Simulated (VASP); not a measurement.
# Tb2GeO (P4/mmm) in VASP: relaxation of cell and atoms with PBE

Aim: the relaxation of cell and atoms of Tb2GeO with PBE.

Everything below comes from runs of VASP 6.6.1. Logs are shortened: lines on timing, memory, paths and dates and some standing lists are left out, and cuts for length are marked.

## 1. The cell of the first run

The structure is tetragonal, space group P4/mmm (No. 123). Conventional cell: a = 4.667 Å, b = 4.667 Å, c = 3.935 Å, α = 90.00°, β = 90.00°, γ = 90.00°. Within 3.1 Å of Tb (site symmetry mmm) lie 2 O at 2.33 Å and 4 Ge at 3.05 Å. Within 4.0 Å of Ge (site symmetry 4/mmm) lie 8 Tb at 3.05 Å and 8 O at 3.84 Å and 2 Ge at 3.93 Å. O (site symmetry 4/mmm) has 4 Tb at 2.33 Å within 3.1 Å.

The cell was generated, and may not be a known phase.

## 2. Relaxation of cell and atoms, PBE

Contents of INCAR:

```
SYSTEM = Tb2GeO
PREC = Accurate
ENCUT = 600
EDIFF = 1E-7
ISMEAR = 0
SIGMA = 0.1
LREAL = .False.
LASPH = .True.
NELM = 200
ALGO = Normal
ISIF = 3
LWAVE = .False.
LCHARG = .False.
GGA = PE
IBRION = 2
NSW = 100
EDIFFG = -0.01
GGA_COMPAT = .False.
NELMIN = 4
LMAXMIX = 6
```

Contents of KPOINTS:

```
Automatic mesh
0
Gamma
  8 8 10
  0 0 0
```

Contents of POSCAR:

```
Tb2GeO
1.0
    4.6670354706      0.0000000000      0.0000000000
    0.0000000000      4.6670354706      0.0000000000
    0.0000000000      0.0000000000      3.9347237570
Tb Ge O
2 1 1
Direct
    0.5000000000      0.0000000000      0.5000000000
    0.0000000000      0.5000000000      0.5000000000
    0.5000000000      0.5000000000      0.0000000000
    0.0000000000      0.0000000000      0.5000000000
```

Potentials or basis: VASP PAW PBE potentials, release 64 (Tb_3, Ge_d, O), 4f in core.

Command:

```bash
$ cat potpaw_PBE.64/Tb_3/POTCAR potpaw_PBE.64/Ge_d/POTCAR potpaw_PBE.64/O/POTCAR > POTCAR
$ mpirun -np 1 vasp_std > vasp.out
```

OUTCAR:

```text
SYSTEM = Tb2GeO
   PREC = Accurate
   ENCUT = 600
   EDIFF = 1E-7
   ISMEAR = 0
   LREAL = .False.
   LASPH = .True.
   NELM = 200
   ISIF = 3
   GGA = PE
   IBRION = 2
   NSW = 100
   EDIFFG = -0.01
   NELMIN = 4

 ion  position               nearest neighbor table
   1  0.500  0.000  0.500-   4 2.33   4 2.33   3 3.05   3 3.05   3 3.05   3 3.05   2 3.30   2 3.30
                             2 3.30   2 3.30
   2  0.000  0.500  0.500-   4 2.33   4 2.33   3 3.05   3 3.05   3 3.05   3 3.05   1 3.30   1 3.30
                             1 3.30   1 3.30
   3  0.500  0.500  0.000-   1 3.05   2 3.05   1 3.05   2 3.05   1 3.05   1 3.05   2 3.05   2 3.05

   4  0.000  0.000  0.500-   1 2.33   2 2.33   2 2.33   1 2.33

  LATTYP: Found a simple tetragonal cell.
 ALAT       =     4.6670354706
 C/A-ratio  =     0.8430884620

  Lattice vectors:

 A1 = (   4.6670354706,   0.0000000000,   0.0000000000)
 A2 = (   0.0000000000,   4.6670354706,   0.0000000000)
 A3 = (   0.0000000000,   0.0000000000,   3.9347237570)

Analysis of symmetry for initial positions (statically):
=====================================================================
 Subroutine PRICEL returns:
 Original cell was already a primitive cell.

 Routine SETGRP: Setting up the symmetry group for a
 simple tetragonal supercell.

 Subroutine GETGRP returns: Found 16 space group operations
 (whereof 16 operations were pure point group operations)
 out of a pool of 16 trial point group operations.

The static configuration has the point symmetry D_4h.

Analysis of symmetry for dynamics (positions and initial velocities):
=====================================================================
 Subroutine PRICEL returns:
 Original cell was already a primitive cell.

 Routine SETGRP: Setting up the symmetry group for a
 simple tetragonal supercell.

 Subroutine GETGRP returns: Found 16 space group operations
 (whereof 16 operations were pure point group operations)
 out of a pool of 16 trial point group operations.

The dynamic configuration has the point symmetry D_4h.

 Subroutine INISYM returns: Found 16 space group operations
 (whereof 16 operations are pure point group operations),
 and found     1 'primitive' translations

----------------------------------------------------------------------------------------

                                     Primitive cell

  volume of cell :      85.7031

  direct lattice vectors                    reciprocal lattice vectors
     4.667035471  0.000000000  0.000000000     0.214268781  0.000000000  0.000000000
     0.000000000  4.667035471  0.000000000     0.000000000  0.214268781  0.000000000
     0.000000000  0.000000000  3.934723757     0.000000000  0.000000000  0.254147448

  length of vectors
     4.667035471  4.667035471  3.934723757     0.214268781  0.214268781  0.254147448

  position of ions in fractional coordinates (direct lattice)
     0.500000000  0.000000000  0.500000000
     0.000000000  0.500000000  0.500000000
     0.500000000  0.500000000  0.000000000
     0.000000000  0.000000000  0.500000000

  ion indices of the primitive-cell ions
   primitive index   ion index
                 1           1
                 2           2
                 3           3
                 4           4

----------------------------------------------------------------------------------------

 KPOINTS: Automatic mesh

Automatic generation of k-mesh.
 Grid dimensions read from file:
 generate k-points for:    8    8   10

 Generating k-lattice:

  Cartesian coordinates                     Fractional coordinates (reciprocal lattice)
     0.026783598  0.000000000  0.000000000     0.125000000  0.000000000  0.000000000
     0.000000000  0.026783598  0.000000000     0.000000000  0.125000000  0.000000000
     0.000000000  0.000000000  0.025414745     0.000000000  0.000000000  0.100000000

  Length of vectors
     0.026783598  0.026783598  0.025414745

  Shift w.r.t. Gamma in fractional coordinates (k-lattice)
     0.000000000  0.000000000  0.000000000

 Subroutine IBZKPT returns following result:
 ===========================================

 Found     90 irreducible k-points:

 Following reciprocal coordinates:
            Coordinates               Weight
  0.000000  0.000000  0.000000      1.000000
  0.125000  0.000000  0.000000      4.000000
  0.250000  0.000000  0.000000      4.000000
  0.375000  0.000000  0.000000      4.000000
  0.500000  0.000000  0.000000      2.000000
  0.125000  0.125000  0.000000      4.000000
[... 16 lines left out ...]
  0.375000  0.125000  0.100000     16.000000
  0.500000  0.125000  0.100000      8.000000
 [... further k-points ...]
   k-points           NKPTS =     90   k-points in BZ     NKDIM =     90   number of bands    NBANDS=     23
   number of dos      NEDOS =    301   number of ions     NIONS =      4
   total plane-waves  NPLWV =  51200
   dimension x,y,z NGX =    40 NGY =   40 NGZ =   32
   dimension x,y,z NGXF=    80 NGYF=   80 NGZF=   64
   ions per type =               2   1   1
   NGX,Y,Z   is equivalent  to a cutoff of  14.25, 14.25, 13.52 a.u.
   NGXF,Y,Z  is equivalent  to a cutoff of  28.50, 28.50, 27.04 a.u.
 SYSTEM =  Tb2GeO
   PREC   = accura    normal or accurate (medium, high low for compatibility)
   ISTART =      0    job   : 0-new  1-cont  2-samecut
   ICHARG =      2    charge: 1-file 2-atom 10-const
   ISPIN  =      1    spin polarized calculation?
   LNONCOLLINEAR =      F non collinear calculations
   LSORBIT =      F    spin-orbit coupling
   LASPH  =      T    aspherical Exc in radial PAW
   ENCUT  =  600.0 eV  44.10 Ry    6.64 a.u.   9.32  9.32  7.86*2*pi/ulx,y,z
   NELM   =    200;   NELMIN=  4; NELMDL= -5     # of ELM steps
   EDIFF  = 0.1E-06   stopping-criterion for ELM
   LREAL  =      F    real-space projection
   EDIFFG = -.1E-01   stopping-criterion for IOM
   NSW    =    100    number of steps for IOM
   IBRION =      2    ionic relax: 0-MD 1-quasi-New 2-CG
   NFREE  =      1    steps in history (QN), initial steepest desc. (CG)
   ISIF   =      3    stress and relaxation
   ISYM   =      2    0-nonsym 1-usesym 2-fastsym
   POTIM  = 0.5000    time-step for ionic-motion
   TEBEG  =    0.0;   TEEND  =   0.0 temperature during run
   PSTRESS=    0.0 pullay stress
   NELECT =      38.0000    total number of electrons
   NUPDOWN=      -1.0000    fix difference up-down
   EMIN   =  10.00;   EMAX   =-10.00  energy-range for DOS
   EFERMI =   0.00;   METHOD = LEGACY
   ISMEAR =     0;   SIGMA  =   0.10  broadening in eV -4-tet -1-fermi 0-gaus
   EFERMI_NEDOS =   21; number of points for ismear=-14 and -15
   IALGO  =     38    algorithm
   IMIX   =      4    mixing-type and parameters
     AMIX     =   0.40;   BMIX     =  1.00
     AMIX_MAG =   1.60;   BMIX_MAG =  1.00
  volume/ion in A,a.u.               =      21.43       144.59
  Fermi-wavevector in a.u.,A,eV,Ry     =   1.248352  2.359044 21.203099  1.558384
  Thomas-Fermi vector in A             =   2.382443
   LORBIT       =      0    0 simple, 1 ext, 2 COOP (PROOUT), +10 PAW based schemes
   GGA     = PE    functional components
   LHFCALC =     F    Hartree Fock is set to
   AEXX    =    0.0000 exact exchange contribution
   IVDW    =     0    specifies the selected vdW correction
   LEPSILON=     F    determine dielectric tensor
   LRPA    =     F    only Hartree local field effects (RPA)
 conjugate gradient relaxation of ions
 non-spin polarized calculation
 Gauss-broadening in eV      SIGMA  =   0.10
  energy-cutoff  :      600.00
  volume of cell :       85.70
 maximum number of plane-waves:      2887
 NGX is ok and might be reduce to    40
   NGX = 19   NGY = 19   NGZ = 15

--------------------------------------- Ionic step        1  -------------------------------------------

 number of electron      38.0000010 magnetization

 Free energy of the ion-electron system (eV)
  ---------------------------------------------------
  ext. energy  EPLUGINS =         0.00000000
  ---------------------------------------------------
  free energy    TOTEN  =       -25.83174324 eV

  energy without entropy =      -25.82934916  energy(sigma->0) =      -25.83054620

------------------------ aborting loop because EDIFF is reached ----------------------------------------

  FORCE on cell =-STRESS in cart. coord.  units (eV):
  Direction    XX          YY          ZZ          XY          YZ          ZX
  --------------------------------------------------------------------------------------
  -------------------------------------------------------------------------------------
  Total        0.6598830      0.6598830     -0.4453975      0.0000000      0.0000000      0.0000000
  in kB       12.3361910     12.3361910     -8.3264897      0.0000000      0.0000000      0.0000000
  external PRESSURE =       5.4486308 kB  Pullay stress =       0.0000000 kB
[... 99 lines left out ...]
  energy  without entropy=      -25.8338708011  energy(sigma->0) =      -25.83501272

--------------------------------------- Ionic step        4  -------------------------------------------

 number of electron      38.0000004 magnetization

 Free energy of the ion-electron system (eV)
  ---------------------------------------------------
  ext. energy  EPLUGINS =         0.00000000
  ---------------------------------------------------
  free energy    TOTEN  =       -25.83724896 eV

  energy without entropy =      -25.83504839  energy(sigma->0) =      -25.83614868

 E-fermi :   3.8067     XC(G=0): -10.2953

 val. band max:        3.7949167196   @ k =   0.0000   0.0000   0.1000
 cond. band min:       3.8081412991   @ k =   0.0000   0.0000   0.4000
 fundamental gap:      0.0132245795
 Fermi energy:         3.8066685979

 k-point     1 :       0.0000    0.0000    0.0000
  band No.  band energies     occupation
      1     -19.3536      2.00000
      2     -19.3536      2.00000
      3     -19.3495      2.00000
      4     -19.3182      2.00000
      5     -19.3054      2.00000
      6     -19.0178      2.00000
[... 613 lines left out ...]
     22       6.6387      0.00000
     23       6.9018      0.00000

 [... further k-points ...]

------------------------ aborting loop because EDIFF is reached ----------------------------------------

  FORCE on cell =-STRESS in cart. coord.  units (eV):
  Direction    XX          YY          ZZ          XY          YZ          ZX
  --------------------------------------------------------------------------------------
  -------------------------------------------------------------------------------------
  Total       -0.0178783     -0.0178783     -0.0279821      0.0000000      0.0000000     -0.0000000
  in kB       -0.3336815     -0.3336815     -0.5222588      0.0000000      0.0000000     -0.0000000
  external PRESSURE =      -0.3965406 kB  Pullay stress =       0.0000000 kB
[... 19 lines left out ...]
  FREE ENERGIE OF THE ION-ELECTRON SYSTEM (eV)
  ---------------------------------------------------
  free  energy   TOTEN  =       -25.8372489625 eV

  energy  without entropy=      -25.8350483936  energy(sigma->0) =      -25.83614868

 reached required accuracy - stopping structural energy minimisation
```

Run time: 4.9 min. Hardware: 1 thread of Intel Xeon 6975P-C (Granite Rapids), shared host; peak memory 0.39 GiB.

What came out:

| Item | Value |
| --- | --- |
| Free energy | -25.8372 eV |
| Relaxed volume | 21.46 Å³/atom |
| Relaxed cell | a = 4.692 Å, b = 4.692 Å, c = 3.900 Å, α = 90.00°, β = 90.00°, γ = 90.00° |
| Space group after relaxing (to 0.1 Å) | P4/mmm (No. 123) |
| Energy gained by relaxing | 1.4 meV/atom |
| Ionic steps | 4 |
| Pressure after relaxing | 0.0 GPa |
| Band gap on the k mesh | zero (bands 19 and 20 overlap by 0.68 eV) |

The path:
| step | energy change (eV) | largest force (eV/Å) | pressure (GPa) | volume (Å³) |
| --- | --- | --- | --- | --- |
| 1 | 0.0000 | 0.0000 | 0.54 | 85.70 |
| 2 | -0.0035 | 0.0000 | -0.80 | 86.60 |
| 3 | -0.0044 | 0.0000 | -0.40 | 86.32 |
| 4 | -0.0055 | 0.0000 | -0.04 | 85.84 |

Final structure:
```cif
data_structure
_symmetry_space_group_name_H-M 'P 1'
_symmetry_Int_Tables_number 1
_cell_length_a 4.6917
_cell_length_b 4.6917
_cell_length_c 3.8999
_cell_angle_alpha 90.000
_cell_angle_beta 90.000
_cell_angle_gamma 90.000
_cell_volume 85.84
loop_
_atom_site_label
_atom_site_type_symbol
_atom_site_fract_x
_atom_site_fract_y
_atom_site_fract_z
_atom_site_occupancy
Tb1 Tb 0.50000 0.00000 0.50000 1
Tb2 Tb 0.00000 0.50000 0.50000 1
Ge1 Ge 0.50000 0.50000 0.00000 1
O1 O 0.00000 0.00000 0.50000 1
```

Levels at points of the mesh, in eV from the Fermi level:
```tsv
k point	band 15	band 16	band 17	band 18	band 19	band 20	band 21	band 22	band 23
(0.00, 0.00, 0.00)	-3.01	-2.72	-0.75	-0.30	0.49	0.49	0.92	1.74	2.04
(0.50, 0.00, 0.00)	-3.31	-3.04	-2.79	-0.31	-0.08	0.43	2.17	2.83	2.99
(0.50, 0.50, 0.00)	-5.34	-3.36	-2.58	-2.58	-1.11	1.33	1.33	3.29	4.23
(0.00, 0.00, 0.50)	-3.19	-2.92	-2.92	-1.89	-1.89	0.04	3.25	3.25	4.50
(0.50, 0.00, 0.50)	-3.98	-3.23	-2.77	-1.38	-0.10	1.65	2.00	2.22	3.52
(0.50, 0.50, 0.50)	-5.15	-4.26	-1.17	-0.29	-0.29	0.83	0.83	2.39	3.75
```

Caveat: spin-orbit coupling is left out, which moves the levels of the heavy elements; the 4f electrons are frozen in the core, so they carry no moment and show no levels; the run has no spin polarisation.
